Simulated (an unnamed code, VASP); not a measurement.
**Two plane-wave programs on In4O**

```xyz
5
Lattice="3.7013 0.0000 0.0000 0.0000 3.7013 0.0000 0.0000 0.0000 8.6568" Properties=species:S:1:pos:R:3 pbc="T T T"
In    0.0000    1.8506    6.3251
In    1.8506    0.0000    6.3251
In    0.0000    1.8506    2.3317
In    1.8506    0.0000    2.3317
O     0.0000    0.0000    0.0000
```

Alike in both runs: task relaxation of cell and atoms; functional PBE; k mesh 6 × 6 × 2; occupations gaussian, width 0.1 eV; no spin polarisation.

```csv
,VASP,unnamed code
version,VASP 6.6.1,unnamed code
potentials or method,"VASP PAW PBE potentials, release 64 (In_d, O)","scalar-relativistic, plane waves, PAW"
plane-wave cutoff (eV),600,420
valence electrons in the cell,58,58
```

|  | VASP | unnamed code | unnamed code less VASP |
| --- | --- | --- | --- |
| gap on the k mesh at the Fermi level, each at its own relaxed structure (eV) | none | none | - |
| relaxed volume (Å³/atom) | 24.85 | 25.05 | +0.200 |
| relaxed length of the cell vector where the two differ most in proportion (Å) | 4.412 | 4.425 | +0.0126 |

A gap of «none» marks a metal or a gap that the smearing closes.

The k mesh is coarse, so the values compare programs but aren't converged.

Run times:

- unnamed code: 157 s of wall time on 1 thread of an Intel Xeon at 2.5 GHz (Skylake/Cascade Lake), started by `dft run input.yaml --threads 1 --pin off --max-ram 2560MiB --backend cpu --events-out ev --progress --plain --runs-dir out`.

Each time is that of a single run on a host shared with other jobs, which can slow it. The unnamed code's time covers its whole relaxation, of 13 steps. The unnamed code was a development build. These times show the scale of the cost.
